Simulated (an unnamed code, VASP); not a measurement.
# One calculation of ScAl3N3, two programs

Contents of INCAR:

```
SYSTEM = ScAl3N3
  PREC = Accurate
  ENCUT = 600
  EDIFF = 1E-7
  ISMEAR = 0
  SIGMA = 0.2
  LREAL = .False.
  LASPH = .True.
  NELM = 120
  ALGO = Normal
  ISIF = 3
  LWAVE = .False.
  LCHARG = .False.
  GGA = PE
  IBRION = 2
  NSW = 36
  EDIFFG = -0.08
  GGA_COMPAT = .False.
  NELMIN = 4
```

Contents of KPOINTS:

```
regular mesh
0
Gamma
  5 5 3
  0 0 0
```

The input POSCAR:

```
ScAl3N3
1.0
    5.6147891600     -1.6826941700      0.0000000000
    5.6147891600      1.6826941700      0.0000000000
   -0.9190916100      0.0000000000      5.8229710100
Sc Al N
1 3 3
Direct
    0.9334819900      0.9334819900      0.3142690100
    0.6909000300      0.6909000300      0.5814390200
    0.4261035000      0.4261035000      0.8080899700
    0.1952590000      0.1952590000      0.0336630000
    0.0019880000      0.0019880000      0.0165810000
    0.7491235100      0.7491235100      0.2628900100
    0.5031440300      0.5031440300      0.4830670100
```

Input for the unnamed code:

```yaml
crystal:
  lattice:
    - [5.61478916, -1.68269417, 0.0]
    - [5.61478916, 1.68269417, 0.0]
    - [-0.91909161, 0.0, 5.82297101]
  atoms:
    - { symbol: Sc, position: [0.93348199, 0.93348199, 0.31426901] }
    - { symbol: Al, position: [0.69090003, 0.69090003, 0.58143902] }
    - { symbol: Al, position: [0.4261035, 0.4261035, 0.80808997] }
    - { symbol: Al, position: [0.195259, 0.195259, 0.033663] }
    - { symbol: "N", position: [0.001988, 0.001988, 0.016581] }
    - { symbol: "N", position: [0.74912351, 0.74912351, 0.26289001] }
    - { symbol: "N", position: [0.50314403, 0.50314403, 0.48306701] }
basis:
  ecutwfc: 420
kpoints:
  mp_grid: { grid: [5, 5, 3] }
hamiltonian:
  xc: pbe
scf:
  occupations: { method: gaussian, width: 0.2 }
  lower_state_search: "off"
output:
  forces: true
  stress: true
  eigenvalues: true
relax:
  adjacent_minimum: "off"
  f_tol: 0.08
  max_steps: 16
  cell: { stress_tol: 0.8 }
```

Change from the starting cell: species swapped into the Ga3Te3As type (Cm, No. 8).

Alike in both runs: task relaxation of cell and atoms; functional PBE; k mesh 5 × 5 × 3; occupations gaussian, width 0.2 eV; no spin polarisation.

|  | VASP | unnamed code |
| --- | --- | --- |
| version | VASP 6.6.1 | unnamed code |
| potentials or method | VASP PAW PBE potentials, release 64 (Sc_sv, Al, N), cutoff 600 eV | scalar-relativistic, plane waves, PAW |
| valence electrons in the cell | 35 | 35 |

|  | VASP | unnamed code | unnamed code less VASP |
| --- | --- | --- | --- |
| gap on the k mesh at the Fermi level, each at its own relaxed structure (eV) | none | none | - |
| relaxed volume (Å³/atom) | 13.27 | 13.27 | +0.002 |
| relaxed length of the cell vector where the two differ most in proportion (Å) | 5.706 | 5.691 | -0.0149 |

A gap of «none» marks a metal or a gap that the smearing closes.

The k mesh is coarse, so the values compare programs but aren't converged. Noted on VASP's run: the volume moved by over 15 %.

Cost of the runs:

|  | unnamed code | VASP |
| --- | --- | --- |
| wall time | 64 s | not given |
| run on | 1 thread | 1 core |
| processor | Arm Neoverse V1 | Intel Xeon 6975P-C (Granite Rapids) |
| launch command | `dft run input.yaml --threads 1 --pin off --max-ram 2560MiB --backend cpu --events-out ev --progress --plain --runs-dir out` | `mpirun -np 1 vasp_std > vasp.out` |

Each run was timed once on a shared host, so it is rough. The unnamed code's time covers its whole relaxation, of 7 steps. The unnamed code was a development build. These times show the scale of the cost.
